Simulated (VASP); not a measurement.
## Si3W4N4O12: single point with PBE

The system is Si3W4N4O12.

```
Si N W O
1.0
     6.66777    0.19632    0.26876
     0.19632    6.65215   -0.19853
     0.26876   -0.19853    6.60241
Si N W O
3 4 4 12
Direct
  0.72335 0.50944 0.73620
  0.45579 0.25062 0.71996
  0.62778 0.34388 0.29537
  0.21779 0.94786 0.74268
  0.57419 0.74591 0.00592
  0.30139 0.43624 0.72350
  0.47851 0.58224 0.35678
  0.37342 0.70987 0.61887
  0.09549 0.44001 0.30346
  0.65014 0.78983 0.29344
  0.09608 0.24753 0.79506
  0.17623 0.25039 0.48686
  0.49495 0.92625 0.08280
  0.56401 0.36602 0.95172
  0.91293 0.55196 0.84980
  0.67638 0.89660 0.57099
  0.83292 0.23145 0.69415
  0.12040 0.22606 0.05509
  0.54185 0.18929 0.46580
  0.16023 0.77542 0.35847
  0.82854 0.56444 0.27434
  0.73859 0.12168 0.15679
  0.22764 0.56208 0.11727
```

| Item | Value |
| --- | --- |
| Program | VASP 6.6.1 |
| Task | single point |
| Functional | PBE |
| Potentials or basis | VASP PAW PBE potentials, release 64 (Si, N, W_sv, O) |
| Cutoff | 520 eV |
| k mesh | 1 × 1 × 1 |
| Occupations | fermi-dirac, width 0.3275 eV |
| Spin | no spin polarisation |
| Dipole correction | no |
| Further INCAR settings | ALGO = Normal; EDIFF = 1e-06; NBANDS = 97; ISYM = 0 |

* Pressure: 3.3 GPa
* Largest force: 8.368 eV/Å

Forces in eV/Å, atoms in the order of the input:
```
Si  -1.401 -1.961  1.882
Si   7.157 -4.316  0.413
Si   0.546 -2.826 -2.294
N    0.923  0.225 -0.483
N   -0.624  1.546 -1.006
N   -2.961  7.626  0.431
N    1.326 -2.143 -0.496
W   -1.005  1.922  0.713
W    0.655 -0.369 -0.671
W   -0.599  5.078  2.105
W   -4.481 -1.739 -3.445
O   -1.550  1.055 -2.833
O   -0.640 -1.839 -0.749
O   -0.508 -0.415 -2.082
O    3.140  0.590  0.368
O   -1.555 -2.510 -0.967
O    0.291  0.431 -0.073
O   -0.562  0.540  3.352
O   -0.479  1.847  1.930
O   -0.658 -0.880  3.352
O    1.408 -3.604  0.185
O    0.502  1.945  1.512
O    1.075 -0.201 -1.143
```

Stress tensor (GPa, compression positive):
```
14.57 -0.11 -0.80
-0.11 -6.97  1.35
-0.80  1.35  2.40
```

Levels at points of the mesh, in eV from the Fermi level:
| k point | band 76 | band 77 | band 78 | band 79 | band 80 | band 81 | band 82 | band 83 | band 84 | band 85 |
| --- | --- | --- | --- | --- | --- | --- | --- | --- | --- | --- |
| (0.00, 0.00, 0.00) | -0.99 | -0.84 | -0.68 | -0.38 | -0.23 | 0.21 | 0.28 | 0.54 | 1.12 | 1.22 |

It took 120 s on 1 thread of Intel(R) Xeon(R) Processor (Emerald Rapids) (shared host), peak memory 0.34 GiB.

Caveat: the k points lie up to 0.96 Å⁻¹ apart, too coarse for converged energies, forces and pressures; the atoms stand as in a frame of molecular dynamics; so wide a smearing shifts energies and pressures; spin-orbit coupling is left out, which moves the levels of the heavy elements.
